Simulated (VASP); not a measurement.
A run of VASP 6.6.1 is set up as follows.

Contents of INCAR:

```
SYSTEM = Cr
  PREC = Accurate
  ENCUT = 500
  EDIFF = 1E-6
  ISMEAR = -1
  SIGMA = 0.1
  LREAL = .FALSE.
  LASPH = .TRUE.
  NELM = 120
  ALGO = Normal
  ISIF = 2
  LWAVE = .FALSE.
  LCHARG = .TRUE.
  GGA = PE
  LELF = .TRUE.
  LVHAR = .TRUE.
  NBANDS = 19
  GGA_COMPAT = .FALSE.
```

KPOINTS

```
Automatic mesh
0
G
  25 25 13
  0 0 0
```

POSCAR

```
Cr
1.0
   -1.7318078585      1.7317912427      1.1947175408
    1.7317912427     -1.7318078585      1.1947175408
    2.8449902739      2.8449902739     -1.1947479727
Cr
2
Direct
    0.9999949424      0.0000050576      1.0000000000
    0.7500050576      0.2499949424      0.5000000000
```

Potentials or basis: VASP PAW PBE potentials, release 64 (Cr_pv).

Launch:

```console
$ cat potpaw_PBE.64/Cr_pv/POTCAR > POTCAR
$ mpirun -np 1 vasp_std > vasp.out
```

**Question.** Predict the band gap on the k mesh.

**Answer.** Zero (bands 12 and 13 overlap by 0.92 eV).

**Question.** What does it give for the pressure?

**Answer.** -0.6 GPa.

Stress tensor (GPa, compression positive):
```
-0.63 -0.05  0.00
-0.05 -0.63  0.00
 0.00  0.00 -0.51
```

Caveat: the run has no spin polarisation. Spin polarisation is off, so any magnetic state and its effect on volume and gap are missing.

Timing: a run of the PBE single point behind this (2 atoms in its input) took 5.1 min of wall time on one MPI rank of Intel Xeon 6975P-C (Granite Rapids). The host was shared with other jobs.
